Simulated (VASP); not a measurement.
A run of VASP 6.6.1 is set up as follows.

File INCAR:

```
SYSTEM = H6C5
PREC     = Accurate       ! precision mode
ENCUT    = 520            ! plane-wave cutoff, eV
EDIFF    = 1E-6           ! SCF threshold, eV
ISMEAR   = 0              ! smearing method
SIGMA    = 0.1            ! smearing width, eV
LREAL    = .False.        ! projectors in reciprocal space
LASPH    = .True.         ! aspherical terms in the spheres
NELM     = 120            ! most SCF steps
ALGO     = Normal         ! electronic algorithm
ISIF     = 2              ! what is computed and relaxed
LWAVE    = .False.        ! write WAVECAR
LCHARG   = .True.         ! write CHGCAR
LDIPOL   = .True.       
IDIPOL   = 3            
DIPOL    = 0.5 0.5 0.613
GGA      = PE             ! functional
IVDW     = 12             ! dispersion correction
LELF     = .True.         ! ELF
LVHAR    = .True.       
LVACPOTAV= .True.       
NBANDS   = 24             ! bands
GGA_COMPAT= .False.      
NELMDL   = -8
```

The input KPOINTS:

```
regular mesh
0
Gamma
  3 3 1
  0 0 0
```

File POSCAR:

```
H6C5
1.0
    7.5434048785      0.0000000000      0.0000000000
   -3.7717024393      6.5327802559      0.0000000000
    0.0000000000      0.0000000000     22.5141116858
C H
5 6
Direct
    1.2241101011      0.7756122672      0.6199612103
    1.2336578320      0.9789789206      0.6174929696
    1.0423272986      0.9476159301      0.6083217040
    0.8985348686      0.7277264434      0.6037152221
    1.0018986907      0.6245654593      0.6100740786
    1.2794472445      0.7509306566      0.6628848300
    1.3224547423      0.7626101799      0.5858430561
    1.3737998440      1.1256307486      0.6222412311
    1.0004710112      1.0658377145      0.6039368040
    0.7349911954      0.6600274839      0.5956307341
    0.9380717094      0.4595947599      0.6082035562
```

Potentials or basis: VASP PAW PBE potentials, release 64 (C, H).

The run is started by

```bash
$ cat potpaw_PBE.64/C/POTCAR potpaw_PBE.64/H/POTCAR > POTCAR
$ mpirun -np 1 vasp_std > vasp.out
```

**Question.** Predict the largest force.

**Answer.** 0.106 eV/Å.

**Question.** What does it give for the ionisation potential of the upper face?

**Answer.** 5.50 eV.

**Question.** Predict the dispersion energy per atom.

**Answer.** -0.024 eV.

Forces in eV/Å, atoms in the order of the input:
```
C    0.035  0.016 -0.065
C   -0.059  0.039  0.026
C    0.082  0.046 -0.045
C    0.059 -0.068 -0.036
C   -0.103 -0.022  0.012
H    0.004  0.002  0.010
H   -0.012  0.002  0.010
H    0.001 -0.002  0.022
H   -0.002  0.003  0.029
H   -0.009 -0.011  0.015
H    0.003 -0.005  0.024
```

Timing: the PBE+D3(BJ) single point behind this (11 atoms in its input) took 6.9 min of wall time on one MPI rank of Intel Xeon 8481C. The host was shared with other jobs.
